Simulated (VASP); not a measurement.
# Ge2P (P6_3/mmc) in VASP: further runs

Runs on Ge2P. Level: PBE. Tasks: single point, relaxation of cell and atoms.

Everything below comes from runs of VASP 6.6.1. Logs are shortened: lines on timing, memory, paths and dates and some standing lists are left out, and cuts for length are marked.

## Step 1: The cell of the first run

It takes space group P6_3/mmc (No. 194, hexagonal). The conventional cell has a = 3.296 Å, b = 3.296 Å, c = 11.445 Å, α = 90.00°, β = 90.00°, γ = 120.00°. Within 3.5 Å of Ge (site symmetry 3m) lie 3 P at 2.56 Å and 10 Ge at 2.98 to 3.43 Å. Within 3.4 Å of P (site symmetry -6m2) lie 6 Ge at 2.56 Å and 6 P at 3.30 Å.

The cell was generated, and may not be a known phase.

## Step 2: Single point, PBE

INCAR reads:

```
PREC = Accurate ; ENCUT = 520
EDIFF = 1E-6 ; ISMEAR = 0
SIGMA = 0.1 ; LREAL = False
LASPH = True ; NELM = 60
ALGO = Normal ; ISIF = 2
LWAVE = False ; LCHARG = True
GGA = PE ; LELF = True
LVHAR = True ; NBANDS = 42
```

KPOINTS reads:

```
Automatic mesh
0
Gamma
  6 6 2
```

POSCAR reads:

```
Ge2P
1.0
    3.2958126900      0.0000000000      0.0000000000
   -1.6479063500      2.8542575200      0.0000000000
    0.0000000000      0.0000000000     11.4449453900
Ge P
4 2
Direct
    0.6666666700      0.3333333300      0.8998116300
    0.3333333300      0.6666666700      0.3998116300
    0.6666666700      0.3333333300      0.6001883700
    0.3333333300      0.6666666700      0.1001883700
    0.0000000000      0.0000000000      0.7500000000
    0.0000000000      0.0000000000      0.2500000000
```

Potentials or basis: VASP PAW PBE potentials, release 64 (Ge_d, P).

Command:

```sh
cat potpaw_PBE.64/Ge_d/POTCAR potpaw_PBE.64/P/POTCAR > POTCAR
mpirun -np 1 vasp_std > vasp.out
```

OUTCAR:

```text
PREC = Accurate
   ENCUT = 520
   EDIFF = 1E-6
   ISMEAR = 0
   LREAL = False
   LASPH = True
   NELM = 60
   ISIF = 2
   GGA = PE

 ion  position               nearest neighbor table
   1  0.667  0.333  0.900-   5 2.56   5 2.56   5 2.56
   2  0.333  0.667  0.400-   6 2.56   6 2.56   6 2.56
   3  0.667  0.333  0.600-   5 2.56   5 2.56   5 2.56
   4  0.333  0.667  0.100-   6 2.56   6 2.56   6 2.56
   5  0.000  0.000  0.750-   1 2.56   3 2.56   1 2.56   3 2.56   1 2.56   3 2.56
   6  0.000  0.000  0.250-   2 2.56   4 2.56   2 2.56   4 2.56   2 2.56   4 2.56

  LATTYP: Found a hexagonal cell.
 ALAT       =     3.2958126900
 C/A-ratio  =     3.4725715526

  Lattice vectors:

 A1 = (   3.2958126900,   0.0000000000,   0.0000000000)
 A2 = (  -1.6479063500,   2.8542575200,   0.0000000000)
 A3 = (   0.0000000000,   0.0000000000,  11.4449453900)

Analysis of symmetry for initial positions (statically):
=====================================================================
 Subroutine PRICEL returns:
 Original cell was already a primitive cell.

 Routine SETGRP: Setting up the symmetry group for a
 hexagonal supercell.

 Subroutine GETGRP returns: Found 24 space group operations
 (whereof 12 operations were pure point group operations)
 out of a pool of 24 trial point group operations.

The static configuration has the point symmetry D_3d.
 The point group associated with its full space group is D_6h.

Analysis of symmetry for dynamics (positions and initial velocities):
=====================================================================
 Subroutine PRICEL returns:
 Original cell was already a primitive cell.

 Routine SETGRP: Setting up the symmetry group for a
 hexagonal supercell.

 Subroutine GETGRP returns: Found 24 space group operations
 (whereof 12 operations were pure point group operations)
 out of a pool of 24 trial point group operations.

The dynamic configuration has the point symmetry D_3d.
 The point group associated with its full space group is D_6h.

 Subroutine INISYM returns: Found 24 space group operations
 (whereof 12 operations are pure point group operations),
 and found     1 'primitive' translations

----------------------------------------------------------------------------------------

                                     Primitive cell

  volume of cell :     107.6637

  direct lattice vectors                    reciprocal lattice vectors
     3.295812690  0.000000000  0.000000000     0.303415301  0.175176906  0.000000000
    -1.647906350  2.854257520  0.000000000     0.000000000  0.350353811  0.000000000
     0.000000000  0.000000000 11.444945390     0.000000000  0.000000000  0.087374816

  length of vectors
     3.295812690  3.295812696 11.444945390     0.350353812  0.350353811  0.087374816

  position of ions in fractional coordinates (direct lattice)
     0.666666670  0.333333330  0.899811630
     0.333333330  0.666666670  0.399811630
     0.666666670  0.333333330  0.600188370
     0.333333330  0.666666670  0.100188370
     0.000000000  0.000000000  0.750000000
     0.000000000  0.000000000  0.250000000

  ion indices of the primitive-cell ions
   primitive index   ion index
                 1           1
                 2           2
                 3           3
                 4           4
                 5           5
                 6           6

----------------------------------------------------------------------------------------

 KPOINTS: Automatic mesh

Automatic generation of k-mesh.
 Grid dimensions read from file:
 generate k-points for:    6    6    2

 Generating k-lattice:

  Cartesian coordinates                     Fractional coordinates (reciprocal lattice)
     0.050569217  0.029196151  0.000000000     0.166666667  0.000000000  0.000000000
     0.000000000  0.058392302  0.000000000     0.000000000  0.166666667  0.000000000
     0.000000000  0.000000000  0.043687408     0.000000000  0.000000000  0.500000000

  Length of vectors
     0.058392302  0.058392302  0.043687408

  Shift w.r.t. Gamma in fractional coordinates (k-lattice)
     0.000000000  0.000000000  0.000000000

 Subroutine IBZKPT returns following result:
 ===========================================

 Found     14 irreducible k-points:

 Following reciprocal coordinates:
            Coordinates               Weight
  0.000000  0.000000  0.000000      1.000000
  0.166667  0.000000  0.000000      6.000000
  0.333333 -0.000000  0.000000      6.000000
  0.500000  0.000000  0.000000      3.000000
  0.166667  0.166667  0.000000      6.000000
  0.333333  0.166667  0.000000     12.000000
  0.333333  0.333333  0.000000      2.000000
  0.000000  0.000000  0.500000      1.000000
  0.166667  0.000000  0.500000      6.000000
  0.333333 -0.000000  0.500000      6.000000
  0.500000  0.000000  0.500000      3.000000
  0.166667  0.166667  0.500000      6.000000
  0.333333  0.166667  0.500000     12.000000
  0.333333  0.333333  0.500000      2.000000
   k-points           NKPTS =     14   k-points in BZ     NKDIM =     14   number of bands    NBANDS=     42
   number of dos      NEDOS =    301   number of ions     NIONS =      6
   total plane-waves  NPLWV =  70560
   dimension x,y,z NGX =    28 NGY =   28 NGZ =   90
   dimension x,y,z NGXF=    56 NGYF=   56 NGZF=  180
   ions per type =               4   2
   NGX,Y,Z   is equivalent  to a cutoff of  14.12, 14.12, 13.07 a.u.
   NGXF,Y,Z  is equivalent  to a cutoff of  28.25, 28.25, 26.15 a.u.
 SYSTEM =  unknown system
   PREC   = accura    normal or accurate (medium, high low for compatibility)
   ISTART =      0    job   : 0-new  1-cont  2-samecut
   ICHARG =      2    charge: 1-file 2-atom 10-const
   ISPIN  =      1    spin polarized calculation?
   LNONCOLLINEAR =      F non collinear calculations
   LSORBIT =      F    spin-orbit coupling
   LASPH  =      T    aspherical Exc in radial PAW
   ENCUT  =  520.0 eV  38.22 Ry    6.18 a.u.   6.13  6.13 21.28*2*pi/ulx,y,z
   NELM   =     60;   NELMIN=  2; NELMDL= -5     # of ELM steps
   EDIFF  = 0.1E-05   stopping-criterion for ELM
   LREAL  =      F    real-space projection
   EDIFFG = 0.1E-04   stopping-criterion for IOM
   NSW    =      0    number of steps for IOM
   IBRION =     -1    ionic relax: 0-MD 1-quasi-New 2-CG
   NFREE  =      0    steps in history (QN), initial steepest desc. (CG)
   ISIF   =      2    stress and relaxation
   ISYM   =      2    0-nonsym 1-usesym 2-fastsym
   POTIM  = 0.5000    time-step for ionic-motion
   TEBEG  =    0.0;   TEEND  =   0.0 temperature during run
   PSTRESS=    0.0 pullay stress
   NELECT =      66.0000    total number of electrons
   NUPDOWN=      -1.0000    fix difference up-down
   EMIN   =  10.00;   EMAX   =-10.00  energy-range for DOS
   EFERMI =   0.00;   METHOD = LEGACY
   ISMEAR =     0;   SIGMA  =   0.10  broadening in eV -4-tet -1-fermi 0-gaus
   EFERMI_NEDOS =   21; number of points for ismear=-14 and -15
   IALGO  =     38    algorithm
   IMIX   =      4    mixing-type and parameters
     AMIX     =   0.40;   BMIX     =  1.00
     AMIX_MAG =   1.60;   BMIX_MAG =  1.00
  volume/ion in A,a.u.               =      17.94       121.09
  Fermi-wavevector in a.u.,A,eV,Ry     =   1.390699  2.628039 26.314246  1.934043
  Thomas-Fermi vector in A             =   2.514609
   LORBIT       =      0    0 simple, 1 ext, 2 COOP (PROOUT), +10 PAW based schemes
   GGA     = PE    functional components
   LHFCALC =     F    Hartree Fock is set to
   AEXX    =    0.0000 exact exchange contribution
   IVDW    =     0    specifies the selected vdW correction
   LEPSILON=     F    determine dielectric tensor
   LRPA    =     F    only Hartree local field effects (RPA)
 non-spin polarized calculation
 Gauss-broadening in eV      SIGMA  =   0.10
  energy-cutoff  :      520.00
  volume of cell :      107.66
 maximum number of plane-waves:      2922
 NGX is ok and might be reduce to    28

 number of electron      65.9999988 magnetization

 Free energy of the ion-electron system (eV)
  ---------------------------------------------------
  ext. energy  EPLUGINS =         0.00000000
  ---------------------------------------------------
  free energy    TOTEN  =       -26.74974148 eV

  energy without entropy =      -26.73551459  energy(sigma->0) =      -26.74262803

 E-fermi :   7.1729     XC(G=0): -11.1028

 val. band max:        7.1648894109   @ k =   0.1667   0.0000   0.0000
 cond. band min:       7.2799344525   @ k =   0.5000   0.0000   0.0000
 fundamental gap:      0.1150450416
 Fermi energy:         7.1729242813

 k-point     1 :       0.0000    0.0000    0.0000
  band No.  band energies     occupation
      1     -17.6229      2.00000
      2     -17.6229      2.00000
      3     -17.6203      2.00000
      4     -17.6203      2.00000
      5     -17.6135      2.00000
      6     -17.6135      2.00000
[... 34 lines left out ...]
     41      12.3824      0.00000
     42      12.3824      0.00000

 k-point     2 :       0.1667    0.0000    0.0000
  band No.  band energies     occupation
      1     -17.6279      2.00000
      2     -17.6236      2.00000
      3     -17.6171      2.00000
      4     -17.6155      2.00000
      5     -17.6143      2.00000
      6     -17.6141      2.00000
[... 34 lines left out ...]
     41      12.4253      0.00000
     42      12.8408      0.00000

 k-point     3 :       0.3333   -0.0000    0.0000
  band No.  band energies     occupation
      1     -17.6365      2.00000
      2     -17.6307      2.00000
      3     -17.6189      2.00000
      4     -17.6159      2.00000
      5     -17.6110      2.00000
      6     -17.6063      2.00000
[... 447 lines left out ...]
      4     -17.6155      2.00000
      5     -17.6107      2.00000
      6     -17.6107      2.00000
[... 34 lines left out ...]
     41      12.3007      0.00000
     42      12.3007      0.00000

 k-point    14 :       0.3333    0.3333    0.5000
  band No.  band energies     occupation
      1     -17.6258      2.00000
      2     -17.6258      2.00000
      3     -17.6060      2.00000
      4     -17.6060      2.00000
      5     -17.6054      2.00000
      6     -17.6054      2.00000
[... 34 lines left out ...]
     41      12.5796      0.00000
     42      12.5796      0.00000

------------------------ aborting loop because EDIFF is reached ----------------------------------------

  FORCE on cell =-STRESS in cart. coord.  units (eV):
  Direction    XX          YY          ZZ          XY          YZ          ZX
  --------------------------------------------------------------------------------------
  -------------------------------------------------------------------------------------
  Total        5.5456911      5.5456911     -3.8944996     -0.0000000      0.0000000      0.0000000
  in kB       82.5271514     82.5271516    -57.9552589     -0.0000001      0.0000000      0.0000000
  external PRESSURE =      35.6996814 kB  Pullay stress =       0.0000000 kB

 VOLUME and BASIS-vectors are now :
 -----------------------------------------------------------------------------
  energy-cutoff  :      520.00
  volume of cell :      107.66
      direct lattice vectors                 reciprocal lattice vectors
     3.295812690  0.000000000  0.000000000     0.303415301  0.175176906  0.000000000
    -1.647906350  2.854257520  0.000000000     0.000000000  0.350353811  0.000000000
     0.000000000  0.000000000 11.444945390     0.000000000  0.000000000  0.087374816

 POSITION                                       TOTAL-FORCE (eV/Angst)
 -----------------------------------------------------------------------------------
      1.64791      0.95142     10.29829        -0.000000      0.000000     -0.402897
     -0.00000      1.90284      4.57582         0.000000     -0.000000     -0.402897
      1.64791      0.95142      6.86912        -0.000000      0.000000      0.402897
     -0.00000      1.90284      1.14665         0.000000     -0.000000      0.402897
      0.00000      0.00000      8.58371        -0.000000     -0.000000      0.000000
      0.00000      0.00000      2.86124        -0.000000     -0.000000      0.000000
 -----------------------------------------------------------------------------------
    total drift:                                0.000000      0.000000      0.000000

  FREE ENERGIE OF THE ION-ELECTRON SYSTEM (eV)
  ---------------------------------------------------
  free  energy   TOTEN  =       -26.7497414829 eV

  energy  without entropy=      -26.7355145853  energy(sigma->0) =      -26.74262803
```

Run time: 44 s. Hardware: 1 thread of Intel Xeon 6975P-C (Granite Rapids), shared host; peak memory 0.26 GiB.

Results:

| Property | Result |
| --- | --- |
| Free energy | -26.7497 eV |
| Pressure | 3.6 GPa |
| Largest force | 0.403 eV/Å |
| Band gap on the k mesh | zero (bands 33 and 34 overlap by 6.52 eV) |

Forces on the atoms (eV/Å):
```
Ge   0.000  0.000 -0.403
Ge   0.000  0.000 -0.403
Ge   0.000  0.000  0.403
Ge   0.000  0.000  0.403
P    0.000  0.000  0.000
P    0.000  0.000  0.000
```

Levels at points of the mesh, in eV from the Fermi level:
| k point | band 31 | band 32 | band 33 | band 34 | band 35 | band 36 |
| --- | --- | --- | --- | --- | --- | --- |
| (0.00, 0.00, 0.00) | 0.73 | 1.96 | 2.99 | 4.23 | 4.23 | 4.27 |
| (0.50, 0.00, 0.00) | -1.74 | -1.41 | -0.17 | 0.11 | 0.86 | 0.89 |
| (0.00, 0.00, 0.50) | 0.73 | 0.73 | 4.23 | 4.23 | 4.23 | 4.23 |
| (0.50, 0.00, 0.50) | -1.64 | -1.64 | -1.59 | -1.59 | 1.92 | 1.92 |

Caveat: the k points lie up to 0.37 Å⁻¹ apart, too coarse for converged energies and pressures of a metal.

## Step 3: Single point, PBE

This run uses another cell than the first one, of 18.95 Å³/atom.

INCAR reads:

```
SYSTEM = Ge2P
PREC = Accurate
ENCUT = 520
EDIFF = 1E-7
ISMEAR = 0
SIGMA = 0.1
LREAL = .FALSE.
LASPH = .TRUE.
NELM = 100
ALGO = Normal
ISIF = 2
LWAVE = .FALSE.
LCHARG = .FALSE.
GGA = PE
NBANDS = 42
```

KPOINTS reads:

```
Automatic mesh
0
G
  12 12 4
  0 0 0
```

POSCAR reads:

```
Ge2P
1.0
    3.5778269989      0.0000000031      0.0000000000
   -1.7889135022      3.0984890698      0.0000000000
    0.0000000000      0.0000000000     10.2586468321
Ge P
4 2
Direct
    0.6666666667      0.3333333333      0.9036457901
    0.3333333333      0.6666666667      0.4036457901
    0.6666666667      0.3333333333      0.5963542099
    0.3333333333      0.6666666667      0.0963542099
    0.0000000000      0.0000000000      0.7500000000
    0.0000000000      0.0000000000      0.2500000000
```

Potentials or basis: VASP PAW PBE potentials, release 64 (Ge_d, P).

Command:

```sh
cat potpaw_PBE.64/Ge_d/POTCAR potpaw_PBE.64/P/POTCAR > POTCAR
mpirun -np 1 vasp_std > vasp.out
```

Wall time 2 min (1 thread of Intel Xeon 6975P-C (Granite Rapids), shared host); peak memory 0.35 GiB.

The run converged. Its results:

```
Free energy            : -27.5851 eV
Pressure               : 0.0 GPa
Band gap on the k mesh : zero (bands 33 and 34 overlap by 4.15 eV)
```

Levels at points of the mesh, in eV from the Fermi level:
| k point | band 29 | band 30 | band 31 | band 32 | band 33 | band 34 | band 35 | band 36 | band 37 | band 38 |
| --- | --- | --- | --- | --- | --- | --- | --- | --- | --- | --- |
| (0.00, 0.00, 0.00) | -0.81 | -0.80 | -0.80 | 1.19 | 2.40 | 2.40 | 2.42 | 2.42 | 2.72 | 3.22 |
| (0.50, 0.00, 0.00) | -3.95 | -3.82 | -2.92 | -2.34 | -0.02 | 0.08 | 0.14 | 1.43 | 1.94 | 2.97 |
| (0.00, 0.00, 0.50) | -0.81 | -0.81 | 0.24 | 0.24 | 2.38 | 2.38 | 2.38 | 2.38 | 2.89 | 2.89 |
| (0.50, 0.00, 0.50) | -2.68 | -2.68 | -2.31 | -2.31 | -0.80 | -0.80 | 0.97 | 0.97 | 1.57 | 1.57 |

(Part 1 of 2 ends here.)

The gap in the log of VASP goes by the Fermi energy; the results here count the filled bands.